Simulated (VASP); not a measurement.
Here is a VASP 6.6.1 calculation.

The input POSCAR:

```
Ba
1.0
    2.0100991779     -3.7528705879      0.0000000000
    2.0100991779      3.7528705879      0.0000000000
    0.0000000000      0.0000000000      5.3917954418
Ba
1
Direct
    0.0000000000      0.0000000000      0.0000000000
```

The input INCAR.step1:

```
PREC = Accurate
ENCUT = 520
ISMEAR = 0
SIGMA = 0.15
LREAL = F
LASPH = T
NELM = 100
NBANDS = 11
GGA = PE
ALGO = Normal
EDIFF = 1E-4
LWAVE = T
LCHARG = F
```

The input INCAR.step2:

```
PREC = Accurate
ENCUT = 520
EDIFF = 1E-6
ISMEAR = 0
SIGMA = 0.15
LREAL = F
LASPH = T
NELM = 100
ALGO = Normal
ISIF = 2
LWAVE = F
LCHARG = F
METAGGA = R2SCAN
LMIXTAU = T
NBANDS = 11
ISTART = 1
```

Contents of KPOINTS:

```
regular mesh
0
Gamma
  16 16 10
```

Potentials or basis: VASP PAW PBE potentials, release 64 (Ba_sv).

Run with:

```bash
$ cat potpaw_PBE.64/Ba_sv/POTCAR > POTCAR
$ cp INCAR.step1 INCAR
$ mpirun -np 1 vasp_std > vasp.out
$ cp INCAR.step2 INCAR
$ mpirun -np 1 vasp_std > vasp.out
```

(1) Predict the band gap on the k mesh.

(2) Estimate the pressure.

Answers

(1) zero (bands 5 and 6 overlap by 0.86 eV).

(2) 0.1 GPa.

Caveat: the PAW data sets were made with another functional, which shifts forces and pressure a little; spin-orbit coupling is left out, which moves the levels of the heavy elements.

The r2SCAN single point behind this took 16 min (wall time) on one MPI rank of Intel Xeon Platinum 8488C (Sapphire Rapids). The host was shared with other jobs, which can slow a run.
